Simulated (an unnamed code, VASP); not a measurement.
# BaMo in VASP and in the unnamed code

```xyz
4
Lattice="2.7848 -6.3680 0.0000 2.7848 6.3680 0.0000 0.0000 0.0000 3.6179" Properties=species:S:1:pos:R:3 pbc="T T T"
Ba    2.7848   -4.6585    0.9045
Ba    2.7848    4.6585    2.7134
Mo    2.7848   -0.7774    0.9045
Mo    2.7848    0.7774    2.7134
```

Alike in both runs: task relaxation of cell and atoms; functional PBE; k mesh 4 × 4 × 6; occupations gaussian, width 0.1 eV; no spin polarisation.

```csv
,VASP,unnamed code
version,VASP 6.6.1,unnamed code
potentials or method,"VASP PAW PBE potentials, release 64 (Ba_sv, Mo_sv)","scalar-relativistic, plane waves, PAW"
plane-wave cutoff (eV),600,420
valence electrons in the cell,48,48
```

VASP gave:

```
gap on the k mesh at the Fermi level, each at its own relaxed structure (eV)  : none
relaxed volume (Å³/atom)                                                      : 32.89
relaxed length of the cell vector where the two differ most in proportion (Å) : 3.751
```

Which values does the unnamed code return?

gap on the k mesh at the Fermi level, each at its own relaxed structure (eV): none; relaxed volume (Å³/atom): 32.43; relaxed length of the cell vector where the two differ most in proportion (Å): 3.732.

A gap of «none» marks a metal or a gap that the smearing closes.

Neither program's run includes spin-orbit coupling.

Cost of the runs:

|  | VASP | unnamed code |
| --- | --- | --- |
| wall time | not given | 33 s |
| run on | 1 core | 1 thread |
| processor | Intel Xeon 8259CL | Intel Xeon Platinum 8375C (Ice Lake) |
| launch command | `mpirun -np 1 vasp_std > vasp.out` | `dft run input.yaml --threads 1 --pin off --max-ram 2560MiB --backend cpu --events-out ev --progress --plain --runs-dir out` |

Each run was timed once on a host shared with other jobs, which can slow it. The unnamed code's time covers its whole relaxation, of 5 steps. The unnamed code was a development build. These times show the scale of the cost.
